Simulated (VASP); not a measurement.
BeS:

```
Be S
1.0
     0.06729    2.42857    2.42857
     2.42857    0.06729    2.42857
     2.42857    2.42857    0.06729
Be S
1 1
Direct
  0.00151 0.00151 0.00151
  0.24849 0.24849 0.24849
```

This cell differs from its parent crystal: epitaxial 111 strain -3.0%.

Base run:

* Program: VASP 6.6.1
* Functional: r2SCAN
* Potentials or basis: VASP PAW PBE potentials, release 64 (Be, S)
* Cutoff: 520 eV
* k mesh: 10 × 10 × 10
* Occupations: gaussian, width 0.01 eV
* Spin: no spin polarisation

Its results: band gap on the k mesh 3.32 eV, indirect (least direct gap 5.56 eV); pressure 5.7 GPa.

Problem. The run is repeated on the same cell with these changes: functional from r2SCAN to HSE06; k mesh from 10 × 10 × 10 to 6 × 6 × 6. What comes out?

Solution. Band gap on the k mesh 3.80 eV, indirect (least direct gap 6.13 eV); pressure 4.2 GPa.

Several settings changed at once, so the effect can't be laid on one alone.

Caveats: the PAW data sets were made with another functional, which shifts forces and pressure a little.

A k mesh can miss the band edges.

Wall time of the runs with 2 atoms in the input: r2SCAN single point, 2 min on one MPI rank of Intel Xeon 6975P-C; HSE06 single point, 7.1 min on one MPI rank of Intel Xeon 6975P-C (Granite Rapids). Launch command: `mpirun -np 1 vasp_std > vasp.out`. Each time covers all that its run computed. The hosts were shared, so the times are rough.
